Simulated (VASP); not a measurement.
# BeZn3Te (Pm-3m) in VASP: a series of runs, part 2 of 2

VASP 6.6.1. Earlier steps stand in the parts before.

## 3. Single point, PBE

This run uses another cell than the first one, of 18.91 Å³/atom.

INCAR reads:

```
ALGO = Normal ; EDIFF = 1E-6
ENCUT = 600 ; GGA = PE
GGA_COMPAT = False ; ISIF = 2
ISMEAR = 0 ; LASPH = True
LCHARG = True ; LELF = True
LREAL = False ; LVHAR = True
LWAVE = False ; NBANDS = 30
NELM = 120 ; PREC = Accurate
SIGMA = 0.2
```

KPOINTS reads:

```
k-points
0
Gamma
  4 4 4
```

POSCAR reads:

```
BeZn3Te
1.0
    4.5560036640      0.0000000000      0.0000000000
    0.0000000000      4.5560036640      0.0000000000
    0.0000000000      0.0000000000      4.5560036640
Be Zn Te
1 3 1
Direct
    0.5000000000      0.5000000000      0.5000000000
    0.0000000000      0.5000000000      0.5000000000
    0.5000000000      0.5000000000      0.0000000000
    0.5000000000      0.0000000000      0.5000000000
    0.0000000000      0.0000000000      0.0000000000
```

Potentials or basis: VASP PAW PBE potentials, release 64 (Be, Zn, Te).

The run is started by

```
cat potpaw_PBE.64/Be/POTCAR potpaw_PBE.64/Zn/POTCAR potpaw_PBE.64/Te/POTCAR > POTCAR
mpirun -np 1 vasp_std > vasp.out
```

Wall time 32 s (1 thread of Intel Xeon (Emerald Rapids), shared host); peak memory 0.22 GiB.

It converged, with:

```yaml
Free_energy: -8.4988 eV
Pressure: 0.1 GPa
Band_gap_on_the_k_mesh: zero (bands 22 and 23 overlap by 3.69 eV)
```

Levels at points of the mesh, in eV from the Fermi level:
| k point | band 20 | band 21 | band 22 | band 23 | band 24 | band 25 |
| --- | --- | --- | --- | --- | --- | --- |
| (0.00, 0.00, 0.00) | -3.14 | -0.52 | -0.52 | 0.88 | 0.88 | 0.88 |
| (0.50, 0.00, 0.00) | -1.76 | -0.68 | -0.68 | -0.58 | 0.30 | 2.39 |
| (0.50, 0.50, 0.00) | -1.08 | 0.35 | 0.36 | 0.36 | 0.98 | 2.02 |
| (0.50, 0.50, 0.50) | -3.95 | -3.33 | -3.33 | -3.33 | 5.98 | 5.98 |

Caveat: spin-orbit coupling is left out, which moves the levels of the heavy elements.

## 4. Single point, PBE

This run uses another cell than the first one, of 18.84 Å³/atom.

INCAR reads:

```
PREC = Accurate
ENCUT = 600
EDIFF = 1E-6
ISMEAR = 0
SIGMA = 0.2
LREAL = False
LASPH = True
NELM = 120
ALGO = Normal
ISIF = 2
LWAVE = False
LCHARG = False
GGA = PE
NBANDS = 30
GGA_COMPAT = False
```

KPOINTS reads:

```
regular mesh
0
Gamma
  4 4 4
```

POSCAR reads:

```
BeZn3Te
1.0
    4.5498844962      0.0000000000      0.0000000000
    0.0000000000      4.5498844962      0.0000000000
    0.0000000000      0.0000000000      4.5498844962
Be Zn Te
1 3 1
Direct
    0.0000000000      0.0000000000      0.0000000000
    0.5000000000      0.0000000000      0.0000000000
    0.0000000000      0.5000000000      0.0000000000
    0.0000000000      0.0000000000      0.5000000000
    0.5000000000      0.5000000000      0.5000000000
```

Potentials or basis: VASP PAW PBE potentials, release 64 (Be, Zn, Te).

The run is started by

```
cat potpaw_PBE.64/Be/POTCAR potpaw_PBE.64/Zn/POTCAR potpaw_PBE.64/Te/POTCAR > POTCAR
mpirun -np 1 vasp_std > vasp.out
```

OUTCAR:

```text
PREC = Accurate
   ENCUT = 600
   EDIFF = 1E-6
   ISMEAR = 0
   LREAL = False
   LASPH = True
   NELM = 120
   ISIF = 2
   GGA = PE

 ion  position               nearest neighbor table
   1  0.000  0.000  0.000-   2 2.27   3 2.27   4 2.27   4 2.27   3 2.27   2 2.27
   2  0.500  0.000  0.000-   1 2.27   1 2.27   5 3.22   5 3.22   5 3.22   5 3.22
   3  0.000  0.500  0.000-   1 2.27   1 2.27   5 3.22   5 3.22   5 3.22   5 3.22
   4  0.000  0.000  0.500-   1 2.27   1 2.27   5 3.22   5 3.22   5 3.22   5 3.22
   5  0.500  0.500  0.500-   2 3.22   3 3.22   4 3.22   2 3.22   3 3.22   2 3.22   4 3.22   2 3.22
                             3 3.22   4 3.22   3 3.22   4 3.22

  LATTYP: Found a simple cubic cell.
 ALAT       =     4.5498844962

  Lattice vectors:

 A1 = (   4.5498844962,   0.0000000000,   0.0000000000)
 A2 = (   0.0000000000,   4.5498844962,   0.0000000000)
 A3 = (   0.0000000000,   0.0000000000,   4.5498844962)

Analysis of symmetry for initial positions (statically):
=====================================================================
 Subroutine PRICEL returns:
 Original cell was already a primitive cell.

[... 163 lines left out ...]
 cond. band min:       3.8438167068   @ k =   0.5000   0.2500   0.2500
 fundamental gap:      0.1193415232
 Fermi energy:         3.7321638125

 k-point     1 :       0.0000    0.0000    0.0000
  band No.  band energies     occupation
      1      -8.0546      2.00000
      2      -4.2571      2.00000
      3      -3.4302      2.00000
      4      -3.4302      2.00000
      5      -3.4302      2.00000
      6      -3.2830      2.00000
[... 319 lines left out ...]
     29      11.9318      0.00000
     30      12.8882      0.00000

------------------------ aborting loop because EDIFF is reached ----------------------------------------

  FORCE on cell =-STRESS in cart. coord.  units (eV):
  Direction    XX          YY          ZZ          XY          YZ          ZX
  --------------------------------------------------------------------------------------
  -------------------------------------------------------------------------------------
  Total        0.1636357      0.1636357      0.1636357      0.0000000      0.0000000      0.0000000
  in kB        2.7834759      2.7834759      2.7834759      0.0000000      0.0000000      0.0000000
  external PRESSURE =       2.7834759 kB  Pullay stress =       0.0000000 kB

 VOLUME and BASIS-vectors are now :
 -----------------------------------------------------------------------------
  energy-cutoff  :      600.00
  volume of cell :       94.19
      direct lattice vectors                 reciprocal lattice vectors
     4.549884496  0.000000000  0.000000000     0.219785799  0.000000000  0.000000000
     0.000000000  4.549884496  0.000000000     0.000000000  0.219785799  0.000000000
     0.000000000  0.000000000  4.549884496     0.000000000  0.000000000  0.219785799

 POSITION                                       TOTAL-FORCE (eV/Angst)
 -----------------------------------------------------------------------------------
      0.00000      0.00000      0.00000         0.000000      0.000000      0.000000
      2.27494      0.00000      0.00000         0.000000      0.000000      0.000000
      0.00000      2.27494      0.00000         0.000000      0.000000      0.000000
      0.00000      0.00000      2.27494         0.000000      0.000000      0.000000
      2.27494      2.27494      2.27494         0.000000      0.000000      0.000000
 -----------------------------------------------------------------------------------
    total drift:                                0.000000      0.000000     -0.000000

  FREE ENERGIE OF THE ION-ELECTRON SYSTEM (eV)
  ---------------------------------------------------
  free  energy   TOTEN  =        -8.4984353717 eV

  energy  without entropy=       -8.4287684489  energy(sigma->0) =       -8.46360191
```

Wall time 26 s (1 thread of Intel Xeon 8481C, shared host); peak memory 0.22 GiB.

Results:

* Free energy: -8.4984 eV
* Pressure: 0.3 GPa
* Band gap on the k mesh: zero (bands 22 and 23 overlap by 3.70 eV)

Caveat: spin-orbit coupling is left out, which moves the levels of the heavy elements.

## 5. Overview

| task | cell | gap on the mesh (eV) | pressure (GPa) |
| --- | --- | --- | --- |
| relaxation of cell and atoms | relaxed from a = 4.250 Å, 5 atoms | none | -0.4 |
| single point | a = 4.556 Å, 5 atoms | none | 0.1 |
| single point | a = 4.550 Å, 5 atoms | none | 0.3 |

Alike in all rows: level PBE; potentials or basis VASP PAW PBE potentials, release 64 (Be, Zn, Te); no spin polarisation; k mesh 4 × 4 × 4; cutoff (eV) 600; smearing gaussian 0.2 eV.

Caveats: some runs use coarse meshes; spin-orbit coupling is left out, which moves the levels of the heavy elements; the volume moved by over 15 % at a fixed basis, so the end points are rough (at least some runs).

Total energies depend on the potentials used, so only differences within one code and one set of settings carry meaning.

The gap in the log of VASP goes by the Fermi energy; the results here count the filled bands.